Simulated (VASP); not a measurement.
TiSi2, 6 atoms in the cell. It takes space group Fddd (No. 70, orthorhombic). Conventional cell: a = 4.773 Å, b = 8.236 Å, c = 8.523 Å, α = 90.00°, β = 90.00°, γ = 90.00°. Ti (site symmetry 222) has 10 Si at 2.54 to 2.75 Å and 4 Ti at 3.19 Å within 3.3 Å. Si (site symmetry 2) has 5 Ti at 2.54 to 2.75 Å and 9 Si at 2.54 to 3.19 Å within 3.3 Å. 

| Property | Result |
| --- | --- |
| Program | VASP 6.6.1 |
| Task | single point |
| Functional | PBE |
| Potentials or basis | VASP PAW PBE potentials, release 64 (Ti_sv, Si) |
| Cutoff | 520 eV |
| k mesh | 10 × 10 × 10 |
| Occupations | gaussian, width 0.05 eV |
| Spin | no spin polarisation |
| Dipole correction | no |
| Further INCAR settings | ALGO = Normal; EDIFF = 1e-06; NBANDS = 29 |

Potentials or basis: VASP PAW PBE potentials, release 64 (Ti_sv, Si).

Run with:

```console
$ cat potpaw_PBE.64/Ti_sv/POTCAR potpaw_PBE.64/Si/POTCAR > POTCAR
$ mpirun -np 1 vasp_std > vasp.out
```

Hardware: 1 thread of Intel Xeon 8259CL, on a shared host.

Question: Estimate the wall time of this run.

Answer: Run time: 12 min on 1 thread of Intel Xeon 8259CL (shared host), peak memory 0.45 GiB. Counts: scf iterations 14, k points 171.
